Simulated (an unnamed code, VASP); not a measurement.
## MgSe: VASP beside the unnamed code

```
Mg Se
1.0
     0.00000    2.98841    2.98841
     2.98841    0.00000    2.98841
     2.98841    2.98841    0.00000
Mg Se
1 1
Direct
  0.00000 0.00000 0.00000
  0.25000 0.25000 0.25000
```

Change from the starting cell: hydrostatic strain +0.5%.

Alike in both runs: task single point; functional PBE; k mesh 8 × 8 × 8; occupations fermi-dirac, width 0.02 eV; no spin polarisation.

|  | VASP | unnamed code |
| --- | --- | --- |
| version | VASP 6.6.1 | unnamed code |
| potentials or method | VASP PAW PBE potentials, release 64 (Mg, Se) | plane waves, PAW |
| plane-wave cutoff (eV) | 600 | 420 |
| valence electrons in the cell | 8 | 26 |

|  | VASP | unnamed code | unnamed code less VASP |
| --- | --- | --- | --- |
| gap on the k mesh at the Fermi level (eV) | 2.57 | 2.58 | +0.008 |
| pressure (GPa) | 0.4 | 0.4 | +0.05 |

VASP's potentials hold 8 valence electrons a cell and the unnamed code's 26, so a difference there can come from the potentials and not from the codes.

Cost of the runs:

|  | VASP | unnamed code |
| --- | --- | --- |
| wall time | not given | 1.2 s |
| run on | 1 core | 4 threads |
| processor | Intel Xeon Platinum 8375C (Ice Lake) | Arm Neoverse V1 |
| launch command | `mpirun -np 1 vasp_std > vasp.out` | `dft run input.yaml --threads 4 --pin off --max-ram 4608MiB --backend cpu --events-out ev --progress --plain --runs-dir out` |

Each run was timed once on a host shared with other jobs, which can slow it. A run may also have computed things that aren't shown. The unnamed code was a development build.
